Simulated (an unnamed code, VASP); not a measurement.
SnO2 in VASP and in the unnamed code

Contents of INCAR:

```
SYSTEM = SnO2
ALGO = Normal
EDIFF = 1E-6
ENCUT = 520
ISIF = 2
ISMEAR = 0
LASPH = .True.
LCHARG = .False.
LREAL = .False.
LWAVE = .False.
NBANDS = 35
NELM = 100
PREC = Accurate
SIGMA = 0.05
```

Contents of KPOINTS:

```
k-points
0
Gamma
  6 6 8
  0 0 0
```

The input POSCAR:

```
SnO2
1.0
    4.7201335122      0.0000000000      0.0000000000
    0.0000000000      4.7206343096      0.0000000000
    0.0000000000      0.0000000000      3.1888226875
Sn O
2 4
Direct
    0.4978314689      0.4974954351      0.5000000000
    0.0021729791     -0.0025084053      0.0000000000
    0.2979689141      0.3154734637      0.0000000000
    0.8139986539      0.2031242515      0.5000000000
    0.2020145839      0.8154592593      0.5000000000
    0.6859848441      0.7031384559      0.0000000000
```

Input for the unnamed code:

```yaml
crystal:
  lattice:
    - [4.7201335122, 0.0, 0.0]
    - [0.0, 4.7206343096, 0.0]
    - [0.0, 0.0, 3.1888226875]
  atoms:
    - { symbol: Sn, position: [0.4978314689, 0.4974954351, 0.5] }
    - { symbol: Sn, position: [0.0021729791, -0.0025084053, 0.0] }
    - { symbol: O, position: [0.2979689141, 0.3154734637, 0.0] }
    - { symbol: O, position: [0.8139986539, 0.2031242515, 0.5] }
    - { symbol: O, position: [0.2020145839, 0.8154592593, 0.5] }
    - { symbol: O, position: [0.6859848441, 0.7031384559, 0.0] }
basis:
  ecutwfc: 520.0
kpoints:
  mp_grid: { grid: [6, 6, 8] }
hamiltonian:
  xc: lda
  pseudopotentials: { kind: paw, paw: { folder: soft_1 } }
scf:
  occupations: { method: gaussian, width: 0.05 }
output:
  forces: true
  stress: true
  eigenvalues: true
```

Change from the starting cell: mode 4 frozen in at +0.000 Å and mode 7 at -0.058 Å (largest displacements).

Alike in both runs: task single point; functional LDA; k mesh 6 × 6 × 8; occupations gaussian, width 0.05 eV; no spin polarisation.

```csv
,VASP,unnamed code
version,VASP 6.6.1,unnamed code
potentials or method,"VASP PAW LDA potentials, release 64 (Sn_d, O)","scalar-relativistic, plane waves, PAW"
plane-wave cutoff (eV),520,520
valence electrons in the cell,52,52
```

VASP gave:

| Item | Value |
| --- | --- |
| gap on the k mesh at the Fermi level (eV) | 1.21 |
| least direct gap on the mesh (eV) | 1.21 |
| pressure (GPa) | 1.3 |
| traceless stress, the component that is largest in VASP (GPa) | 0.52 |
| rms of the force components (eV/Å) | 0.142 |

Question: Which values does the unnamed code return?

Answer: gap on the k mesh at the Fermi level (eV): 1.18; least direct gap on the mesh (eV): 1.18; pressure (GPa): -0.1; traceless stress, the component that is largest in VASP (GPa): 0.15; rms of the force components (eV/Å): 0.139.

The unnamed code warns that its potentials were made for another functional, while VASP's fit it. LDA's correlation is that of Perdew and Zunger in VASP and of Perdew and Wang (1992) in the unnamed code. Atom by atom the forces differ by 0.014 eV/Å (rms over components). The unnamed code's warnings: structure snapped to symmetry.

Cost of the runs:

- unnamed code: 9.1 s of wall time on 2 threads of an Intel Xeon Platinum 8375C (Ice Lake), started by `dft run input.yaml --threads 2 --pin off --max-ram 4096MiB --backend cpu --events-out ev --progress --plain --runs-dir out`.

Each run was timed once on a shared host, so it is rough. A run may also have computed things that aren't shown. The unnamed code was a development build.
